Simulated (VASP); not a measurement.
# CoPdO2 (R-3m) in VASP: further runs

Runs on CoPdO2. Level: PBE+U. Tasks: single point.

Everything below comes from runs of VASP 6.6.1. Logs are shortened: lines on timing, memory, paths and dates and some standing lists are left out, and cuts for length are marked.

**1. The cell of the first run**

The structure is trigonal, space group R-3m (No. 166). The conventional cell has a = 2.809 Å, b = 2.809 Å, c = 17.477 Å, α = 90.00°, β = 90.00°, γ = 120.00°. Within 2.5 Å of Co (site symmetry -3m) lie 6 O at 1.88 Å. Pd (site symmetry -3m) has 2 O at 1.96 Å within 2.6 Å. Within 2.6 Å of O (site symmetry 3m) lie 3 Co at 1.88 Å and 1 Pd at 1.96 Å and 3 O at 2.51 Å.

**2. Single point, PBE+U (equal strain along all axes, cell held: -2.0 %, then relaxed in part)**

INCAR

```
SYSTEM = CoPdO2
ALGO     = Normal         ! electronic algorithm
EDIFF    = 1E-7           ! SCF threshold, eV
ENCUT    = 520            ! plane-wave cutoff, eV
GGA      = PE             ! functional
ISIF     = 2              ! what is computed and relaxed
ISMEAR   = 0              ! smearing method
LASPH    = .True.         ! aspherical terms in the spheres
LCHARG   = .False.        ! write CHGCAR
LDAU     = .True.         ! DFT+U
LDAUJ    = 0 0 0        
LDAUL    = 2 -1 -1        ! shell
LDAUPRINT= 1            
LDAUTYPE = 2            
LDAUU    = 3.32 0 0       ! U, eV
LMAXMIX  = 4              ! l up to which the mixer works
LREAL    = .False.        ! projectors in reciprocal space
LWAVE    = .False.        ! write WAVECAR
NBANDS   = 58             ! bands
NELM     = 150            ! most SCF steps
PREC     = Accurate       ! precision mode
SIGMA    = 0.1            ! smearing width, eV
```

KPOINTS

```
k-points
0
Gamma
  12 12 2
  0 0 0
```

POSCAR

```
CoPdO2
1.0
    2.8088471531      0.0000000000      0.0000000000
   -1.4044235766      2.4325329900      0.0000000000
    0.0000000000      0.0000000000     17.4765952580
Co Pd O
3 3 6
Direct
    0.6666666667      0.3333333333      0.8333333333
    0.3333333333      0.6666666667      0.1666666667
    0.0000000000      0.0000000000      0.5000000000
    0.0000000000      0.0000000000      0.0000000000
    0.6666666667      0.3333333333      0.3333333333
    0.3333333333      0.6666666667      0.6666666667
    0.3333333333      0.6666666667      0.7786221751
    0.0000000000      0.0000000000      0.8880444916
    0.0000000000      0.0000000000      0.1119555084
    0.6666666667      0.3333333333      0.2213778249
    0.6666666667      0.3333333333      0.4452888417
    0.3333333333      0.6666666667      0.5547111583
```

Potentials or basis: VASP PAW PBE potentials, release 64 (Co, Pd, O).

Started as:

```sh
> cat potpaw_PBE.64/Co/POTCAR potpaw_PBE.64/Pd/POTCAR potpaw_PBE.64/O/POTCAR > POTCAR
> mpirun -np 1 vasp_std > vasp.out
```

OUTCAR:

```text
SYSTEM = CoPdO2
   EDIFF = 1E-7
   ENCUT = 520
   GGA = PE
   ISIF = 2
   ISMEAR = 0
   LASPH = .True.
   LREAL = .False.
   NELM = 150
   PREC = Accurate

 ion  position               nearest neighbor table
   1  0.667  0.333  0.833-   7 1.88   7 1.88   7 1.88   8 1.88   8 1.88   8 1.88
   2  0.333  0.667  0.167-  10 1.88  10 1.88  10 1.88   9 1.88   9 1.88   9 1.88
   3  0.000  0.000  0.500-  11 1.88  12 1.88  11 1.88  12 1.88  11 1.88  12 1.88
   4  0.000  0.000  0.000-   8 1.96   9 1.96
   5  0.667  0.333  0.333-  10 1.96  11 1.96
   6  0.333  0.667  0.667-   7 1.96  12 1.96
   7  0.333  0.667  0.779-   1 1.88   1 1.88   1 1.88   6 1.96
   8  0.000  0.000  0.888-   1 1.88   1 1.88   1 1.88   4 1.96
   9  0.000  0.000  0.112-   2 1.88   2 1.88   2 1.88   4 1.96
  10  0.667  0.333  0.221-   2 1.88   2 1.88   2 1.88   5 1.96
  11  0.667  0.333  0.445-   3 1.88   3 1.88   3 1.88   5 1.96
  12  0.333  0.667  0.555-   3 1.88   3 1.88   3 1.88   6 1.96

  LATTYP: Found a hexagonal cell.
 ALAT       =     2.8088471531
 C/A-ratio  =     6.2219815837

  Lattice vectors:

 A1 = (   2.8088471531,   0.0000000000,   0.0000000000)
 A2 = (  -1.4044235766,   2.4325329900,   0.0000000000)
 A3 = (   0.0000000000,   0.0000000000,  17.4765952580)

Analysis of symmetry for initial positions (statically):
=====================================================================
 Subroutine PRICEL returns following result:

  LATTYP: Found a trigonal (rhomboedric) cell.
 ALAT       =     6.0470401293
 COS(alpha) =     0.8921201043

  Lattice vectors:

 A1 = (   1.4044235768,  -0.8108443302,  -5.8255317538)
 A2 = (  -1.4044235771,  -0.8108443297,  -5.8255317503)
 A3 = (   0.0000000002,   1.6216886598,  -5.8255317538)

   3 primitive cells build up your supercell.

 Routine SETGRP: Setting up the symmetry group for a
 hexagonal supercell.

 Subroutine GETGRP returns: Found 12 space group operations
 (whereof 12 operations were pure point group operations)
 out of a pool of 24 trial point group operations.

The static configuration has the point symmetry D_3d.

Analysis of symmetry for dynamics (positions and initial velocities):
=====================================================================
 Subroutine PRICEL returns following result:

  LATTYP: Found a trigonal (rhomboedric) cell.
 ALAT       =     6.0470401293
 COS(alpha) =     0.8921201043

  Lattice vectors:

 A1 = (   1.4044235768,  -0.8108443302,  -5.8255317538)
 A2 = (  -1.4044235771,  -0.8108443297,  -5.8255317503)
 A3 = (   0.0000000002,   1.6216886598,  -5.8255317538)

   3 primitive cells build up your supercell.

 Routine SETGRP: Setting up the symmetry group for a
 hexagonal supercell.

 Subroutine GETGRP returns: Found 12 space group operations
 (whereof 12 operations were pure point group operations)
 out of a pool of 24 trial point group operations.

The dynamic configuration has the point symmetry D_3d.

 Subroutine INISYM returns: Found 12 space group operations
 (whereof 12 operations are pure point group operations),
 and found     3 'primitive' translations

----------------------------------------------------------------------------------------

                                     Primitive cell

  volume of cell :      39.8036

  direct lattice vectors                    reciprocal lattice vectors
     1.404423577 -0.810844330 -5.825531754     0.356017948 -0.205547058 -0.057219383
[... 78 lines left out ...]
   NGX,Y,Z   is equivalent  to a cutoff of  14.20, 14.20, 13.32 a.u.
   NGXF,Y,Z  is equivalent  to a cutoff of  28.41, 28.41, 26.63 a.u.
 SYSTEM =  CoPdO2
   PREC   = accura    normal or accurate (medium, high low for compatibility)
   ISTART =      0    job   : 0-new  1-cont  2-samecut
   ICHARG =      2    charge: 1-file 2-atom 10-const
   ISPIN  =      1    spin polarized calculation?
   LNONCOLLINEAR =      F non collinear calculations
   LSORBIT =      F    spin-orbit coupling
   LASPH  =      T    aspherical Exc in radial PAW
   ENCUT  =  520.0 eV  38.22 Ry    6.18 a.u.   5.22  5.22 32.49*2*pi/ulx,y,z
   NELM   =    150;   NELMIN=  2; NELMDL= -5     # of ELM steps
   EDIFF  = 0.1E-06   stopping-criterion for ELM
   LREAL  =      F    real-space projection
   EDIFFG = 0.1E-05   stopping-criterion for IOM
   NSW    =      0    number of steps for IOM
   IBRION =     -1    ionic relax: 0-MD 1-quasi-New 2-CG
   NFREE  =      0    steps in history (QN), initial steepest desc. (CG)
   ISIF   =      2    stress and relaxation
   ISYM   =      2    0-nonsym 1-usesym 2-fastsym
   POTIM  = 0.5000    time-step for ionic-motion
   TEBEG  =    0.0;   TEEND  =   0.0 temperature during run
   PSTRESS=    0.0 pullay stress
   NELECT =      93.0000    total number of electrons
   NUPDOWN=      -1.0000    fix difference up-down
   EMIN   =  10.00;   EMAX   =-10.00  energy-range for DOS
   EFERMI =   0.00;   METHOD = LEGACY
   ISMEAR =     0;   SIGMA  =   0.10  broadening in eV -4-tet -1-fermi 0-gaus
   EFERMI_NEDOS =   21; number of points for ismear=-14 and -15
   IALGO  =     38    algorithm
   IMIX   =      4    mixing-type and parameters
     AMIX     =   0.40;   BMIX     =  1.00
     AMIX_MAG =   1.60;   BMIX_MAG =  1.00
  volume/ion in A,a.u.               =       9.95        67.15
  Fermi-wavevector in a.u.,A,eV,Ry     =   1.506218  2.846340 30.867450  2.268694
  Thomas-Fermi vector in A             =   2.616965
   LORBIT       =      0    0 simple, 1 ext, 2 COOP (PROOUT), +10 PAW based schemes
 LDA+U is selected, type is set to LDAUTYPE =  2
   angular momentum for each species LDAUL =     2   -1   -1
   U (eV)           for each species LDAUU =   3.3  0.0  0.0
   J (eV)           for each species LDAUJ =   0.0  0.0  0.0
   GGA     = PE    functional components
   LHFCALC =     F    Hartree Fock is set to
   AEXX    =    0.0000 exact exchange contribution
   IVDW    =     0    specifies the selected vdW correction
   LEPSILON=     F    determine dielectric tensor
   LRPA    =     F    only Hartree local field effects (RPA)
 non-spin polarized calculation
 Gauss-broadening in eV      SIGMA  =   0.10
  energy-cutoff  :      520.00
  volume of cell :      119.41
 maximum number of plane-waves:      3248
 NGX is ok and might be reduce to    24
   NGX = 11   NGY = 11   NGZ = 65

atom =   1  type =  1  l = 2

 onsite density matrix

spin component  1
[... 83 lines left out ...]
  o =  0.4097  v =  0.5472 -0.2553 -0.0000 -0.7765  0.1800  0.0000  0.0000  0.0000  0.0000  0.0000      0.0000  0.0000  0.0000  0.0000  0.0000  0.0000  0.0000  0.0000  0.0000  0.0000
  o =  0.4097  v =  0.0000  0.0000  0.0000  0.0000  0.0000  0.5472 -0.2553 -0.0000 -0.7765  0.1800      0.0000  0.0000  0.0000  0.0000  0.0000  0.0000  0.0000  0.0000  0.0000  0.0000
  o =  0.4097  v = -0.1800 -0.7765 -0.0000  0.2553  0.5472  0.0000  0.0000  0.0000  0.0000  0.0000      0.0000  0.0000  0.0000  0.0000  0.0000  0.0000  0.0000  0.0000  0.0000  0.0000
  o =  0.4097  v =  0.0000  0.0000  0.0000  0.0000  0.0000 -0.1800 -0.7765 -0.0000  0.2553  0.5472      0.0000  0.0000  0.0000  0.0000  0.0000  0.0000  0.0000  0.0000  0.0000  0.0000
  o =  0.9663  v =  0.0000  0.0000  0.0000  0.0000  0.0000  0.7765  0.1800 -0.0000  0.5472  0.2553      0.0000  0.0000  0.0000  0.0000  0.0000  0.0000  0.0000  0.0000  0.0000  0.0000
  o =  0.9663  v =  0.7765  0.1800 -0.0000  0.5472  0.2553  0.0000  0.0000  0.0000  0.0000  0.0000      0.0000  0.0000  0.0000  0.0000  0.0000  0.0000  0.0000  0.0000  0.0000  0.0000
  o =  0.9663  v =  0.0000  0.0000  0.0000  0.0000  0.0000 -0.2553  0.5472 -0.0000 -0.1800  0.7765      0.0000  0.0000  0.0000  0.0000  0.0000  0.0000  0.0000  0.0000  0.0000  0.0000
  o =  0.9663  v = -0.2553  0.5472 -0.0000 -0.1800  0.7765  0.0000  0.0000  0.0000  0.0000  0.0000      0.0000  0.0000  0.0000  0.0000  0.0000  0.0000  0.0000  0.0000  0.0000  0.0000
  o =  0.9688  v =  0.0000  0.0000  1.0000  0.0000  0.0000  0.0000  0.0000  0.0000  0.0000  0.0000      0.0000  0.0000  0.0000  0.0000  0.0000  0.0000  0.0000  0.0000  0.0000  0.0000
  o =  0.9688  v =  0.0000  0.0000  0.0000  0.0000  0.0000  0.0000  0.0000  1.0000  0.0000  0.0000      0.0000  0.0000  0.0000  0.0000  0.0000  0.0000  0.0000  0.0000  0.0000  0.0000

 number of electron      93.0000012 magnetization

 Free energy of the ion-electron system (eV)
  ---------------------------------------------------
  ext. energy  EPLUGINS =         0.00000000
  ---------------------------------------------------
  free energy    TOTEN  =       -70.26599609 eV

  energy without entropy =      -70.24245170  energy(sigma->0) =      -70.25422389

 E-fermi :   8.4038     XC(G=0): -12.6657

 val. band max:        8.4028933931   @ k =   0.3333   0.0833   0.0000
 cond. band min:       8.4038495605   @ k =   0.2500   0.1667   0.5000
 fundamental gap:      0.0009561675
 Fermi energy:         8.4038239116

 k-point     1 :       0.0000    0.0000    0.0000
  band No.  band energies     occupation
      1     -12.8357      2.00000
      2     -12.6989      2.00000
      3     -12.6989      2.00000
      4     -11.0666      2.00000
      5     -11.0666      2.00000
      6     -10.8369      2.00000
[... 1453 lines left out ...]
     57      12.7741      0.00000
     58      17.7469      0.00000

 [... further k-points ...]

------------------------ aborting loop because EDIFF is reached ----------------------------------------

  FORCE on cell =-STRESS in cart. coord.  units (eV):
  Direction    XX          YY          ZZ          XY          YZ          ZX
  --------------------------------------------------------------------------------------
  -------------------------------------------------------------------------------------
  Total        7.9608993      7.9608993     13.4316775     -0.0000000      0.0000000      0.0000000
  in kB      106.8142120    106.8142120    180.2175840     -0.0000000      0.0000000      0.0000000
  external PRESSURE =     131.2820027 kB  Pullay stress =       0.0000000 kB

 VOLUME and BASIS-vectors are now :
 -----------------------------------------------------------------------------
  energy-cutoff  :      520.00
  volume of cell :      119.41
      direct lattice vectors                 reciprocal lattice vectors
     2.808847153  0.000000000  0.000000000     0.356017948  0.205547058  0.000000000
    -1.404423577  2.432532990  0.000000000     0.000000000  0.411094116  0.000000000
     0.000000000  0.000000000 17.476595258     0.000000000  0.000000000  0.057219383

 POSITION                                       TOTAL-FORCE (eV/Angst)
 -----------------------------------------------------------------------------------
      1.40442      0.81084     14.56383        -0.000000     -0.000000     -0.000000
     -0.00000      1.62169      2.91277         0.000000     -0.000000     -0.000000
      0.00000      0.00000      8.73830        -0.000000     -0.000000     -0.000000
      0.00000      0.00000      0.00000        -0.000000     -0.000000     -0.000000
      1.40442      0.81084      5.82553        -0.000000     -0.000000     -0.000000
     -0.00000      1.62169     11.65106         0.000000     -0.000000     -0.000000
     -0.00000      1.62169     13.60766         0.000000      0.000000      0.105151
      0.00000      0.00000     15.51999        -0.000000      0.000000     -0.105151
      0.00000      0.00000      1.95660         0.000000      0.000000      0.105151
      1.40442      0.81084      3.86893        -0.000000     -0.000000     -0.105151
      1.40442      0.81084      7.78213         0.000000      0.000000      0.105151
     -0.00000      1.62169      9.69446        -0.000000     -0.000000     -0.105151
 -----------------------------------------------------------------------------------
    total drift:                               -0.000000      0.000000      0.000000

  FREE ENERGIE OF THE ION-ELECTRON SYSTEM (eV)
  ---------------------------------------------------
  free  energy   TOTEN  =       -70.2659960909 eV

  energy  without entropy=      -70.2424516962  energy(sigma->0) =      -70.25422389
```

It took 4.7 min on 1 thread of Intel Xeon Platinum 8488C (Sapphire Rapids), shared host; peak memory 0.39 GiB.

What came out:

| Quantity | Value |
| --- | --- |
| Free energy | -70.2660 eV |
| Pressure | 13.1 GPa |
| Largest force | 0.105 eV/Å |
| Band gap on the k mesh | zero (an odd number of electrons rules out a gap without spin polarisation) |

Forces in eV/Å, atoms in the order of the input:
```
Co   0.000  0.000  0.000
Co   0.000  0.000  0.000
Co   0.000  0.000  0.000
Pd   0.000  0.000  0.000
Pd   0.000  0.000  0.000
Pd   0.000  0.000  0.000
O    0.000  0.000  0.105
O    0.000  0.000 -0.105
O    0.000  0.000  0.105
O    0.000  0.000 -0.105
O    0.000  0.000  0.105
O    0.000  0.000 -0.105
```

Levels at points of the mesh, in eV from the Fermi level:
```tsv
k point	band 44	band 45	band 46	band 47	band 48	band 49	band 50	band 51
(0.00, 0.00, 0.00)	-1.70	-1.01	-1.01	-1.01	-1.01	2.10	2.10	2.10
(0.50, 0.00, 0.00)	-0.51	-0.51	0.32	0.67	0.67	1.84	1.84	2.03
(0.00, 0.00, 0.50)	-1.44	-1.44	-1.44	-0.82	-0.82	2.01	2.01	2.26
(0.50, 0.00, 0.50)	-0.51	-0.51	0.42	0.42	0.87	1.63	1.94	2.14
```

Eigenvalues of the final occupation matrices:
```csv
site,spin,trace,eigenvalues
site 1 d,1,3.72,0.41 0.41 0.97 0.97 0.97
site 1 d,2,3.72,0.41 0.41 0.97 0.97 0.97
site 2 d,1,3.72,0.41 0.41 0.97 0.97 0.97
site 2 d,2,3.72,0.41 0.41 0.97 0.97 0.97
site 3 d,1,3.72,0.41 0.41 0.97 0.97 0.97
site 3 d,2,3.72,0.41 0.41 0.97 0.97 0.97
```

Caveat: the cell differs from its parent crystal (equal strain along all axes, cell held: -2.0 %, then relaxed in part); the stress differs along the axes, from 11 to 18 GPa; an odd number of electrons without spin polarisation forces a metal; a magnetic or distorted state may lie lower; the run has no spin polarisation; U without spin polarisation on a metal has little footing. Spin polarisation is off, so any magnetic state and its effect on volume and gap are missing.

**3. Single point, PBE+U (equal strain along all axes, cell held: -4.0 %, then relaxed in part)**

INCAR

```
PREC = Accurate
ENCUT = 520
EDIFF = 1E-6
ISMEAR = 0
SIGMA = 0.1
LREAL = False
LASPH = True
NELM = 150
ALGO = Normal
ISIF = 2
LWAVE = False
LCHARG = True
LMAXMIX = 4
LDAU = True
LDAUTYPE = 2
LDAUL = 2 -1 -1
LDAUU = 3.32 0 0
LDAUJ = 0 0 0
LDAUPRINT = 1
GGA = PE
LELF = True
LVHAR = True
NBANDS = 58
```

KPOINTS

```
regular mesh
0
Gamma
  12 12 2
```

POSCAR

```
CoPdO2
1.0
    2.7515237418      0.0000000000      0.0000000000
   -1.3757618709      2.3828894595      0.0000000000
    0.0000000000      0.0000000000     17.1199300486
Co Pd O
3 3 6
Direct
    0.6666666667      0.3333333333      0.8333333333
    0.3333333333      0.6666666667      0.1666666667
    0.0000000000      0.0000000000      0.5000000000
    0.0000000000      0.0000000000      0.0000000000
    0.6666666667      0.3333333333      0.3333333333
    0.3333333333      0.6666666667      0.6666666667
    0.3333333333      0.6666666667      0.7783267005
    0.0000000000      0.0000000000      0.8883399662
    0.0000000000      0.0000000000      0.1116600338
    0.6666666667      0.3333333333      0.2216732995
    0.6666666667      0.3333333333      0.4449933671
    0.3333333333      0.6666666667      0.5550066329
```

Potentials or basis: VASP PAW PBE potentials, release 64 (Co, Pd, O).

Started as:

```sh
> cat potpaw_PBE.64/Co/POTCAR potpaw_PBE.64/Pd/POTCAR potpaw_PBE.64/O/POTCAR > POTCAR
> mpirun -np 1 vasp_std > vasp.out
```

Run time: 12 min. Hardware: 1 thread of Intel Xeon 8259CL, shared host; peak memory 0.35 GiB.

Results (log left out):

```
Free energy            : -69.2626 eV
Pressure               : 32.2 GPa
Largest force          : 0.149 eV/Å
Band gap on the k mesh : zero (an odd number of electrons rules out a gap without spin polarisation)
```

Forces on the atoms (eV/Å):
```
Co   0.000  0.000  0.000
Co   0.000  0.000  0.000
Co   0.000  0.000  0.000
Pd   0.000  0.000  0.000
Pd   0.000  0.000  0.000
Pd   0.000  0.000  0.000
O    0.000  0.000  0.149
O    0.000  0.000 -0.149
O    0.000  0.000  0.149
O    0.000  0.000 -0.149
O    0.000  0.000  0.149
O    0.000  0.000 -0.149
```

Stress tensor (GPa, compression positive):
```
26.83  0.00  0.00
 0.00 26.83  0.00
 0.00  0.00 42.86
```

Levels at points of the mesh, in eV from the Fermi level:
| k point | band 44 | band 45 | band 46 | band 47 | band 48 | band 49 |
| --- | --- | --- | --- | --- | --- | --- |
| (0.00, 0.00, 0.00) | -1.84 | -1.11 | -1.11 | -1.11 | -1.11 | 2.17 |
| (0.50, 0.00, 0.00) | -0.57 | -0.57 | 0.42 | 0.79 | 0.79 | 1.97 |
| (0.00, 0.00, 0.50) | -1.59 | -1.59 | -1.59 | -0.89 | -0.89 | 2.07 |
| (0.50, 0.00, 0.50) | -0.57 | -0.57 | 0.52 | 0.52 | 0.99 | 1.74 |

Eigenvalues of the final occupation matrices:
```
    site  spin  trace               eigenvalues
site 1 d     1   3.77  0.43 0.43 0.97 0.97 0.97
site 1 d     2   3.77  0.43 0.43 0.97 0.97 0.97
site 2 d     1   3.77  0.43 0.43 0.97 0.97 0.97
site 2 d     2   3.77  0.43 0.43 0.97 0.97 0.97
site 3 d     1   3.77  0.43 0.43 0.97 0.97 0.97
site 3 d     2   3.77  0.43 0.43 0.97 0.97 0.97
```

Caveat: the cell differs from its parent crystal (equal strain along all axes, cell held: -4.0 %, then relaxed in part); the stress differs along the axes, from 27 to 43 GPa; an odd number of electrons without spin polarisation forces a metal; a magnetic or distorted state may lie lower; the run has no spin polarisation; U without spin polarisation on a metal has little footing.

(Part 1 of 2 ends here.)

The gap in the log of VASP goes by the Fermi energy; the results here count the filled bands.